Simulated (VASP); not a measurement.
Here is a VASP 6.6.1 calculation.

INCAR

```
SYSTEM = BP
PREC = Accurate ; ENCUT = 500
EDIFF = 1E-8 ; ISMEAR = 0
SIGMA = 0.01 ; LREAL = .FALSE.
LASPH = .TRUE. ; NELM = 120
ALGO = Normal ; ISIF = 2
LWAVE = .FALSE. ; LCHARG = .TRUE.
GGA = PE ; IBRION = 8
NSW = 1 ; LEPSILON = .TRUE.
GGA_COMPAT = .FALSE.
```

The input KPOINTS:

```
Automatic mesh
0
G
  10 10 10
  0 0 0
```

File POSCAR:

```
BP
1.0
    0.0000000000      2.2053451635      2.2053451635
    2.2053451635      0.0000000000      2.2053451635
    2.2053451635      2.2053451635      0.0000000000
B P
1 1
Direct
    0.0000000000      0.0000000000      0.0000000000
    0.2500000000      0.2500000000      0.2500000000
```

Potentials or basis: VASP PAW PBE potentials, release 64 (B, P).

Run with:

```sh
$ cat potpaw_PBE.64/B/POTCAR potpaw_PBE.64/P/POTCAR > POTCAR
$ mpirun -np 1 vasp_std > vasp.out
```

Problem. What does it give for the electronic dielectric tensor (diagonal)?

Solution. 9.26.

Problem. Estimate the Born charges (mean of the diagonal).

Solution. B -0.78; P +0.78 e.

Problem. Estimate the highest phonon frequency at Γ, LO-TO splitting left out.

Solution. 875 cm⁻¹.

Phonon frequencies in cm⁻¹ (negative: imaginary):
```csv
q point,frequencies
"(0.000, 0.000, 0.000)",0 0 0 875 875 875
```

Caveat: the cell stands under pressure or tension, which shifts response properties.

Run time: the PBE phonon run behind this took 2.6 min of wall time on one MPI rank of Intel Xeon 8481C. The host was shared with other jobs.
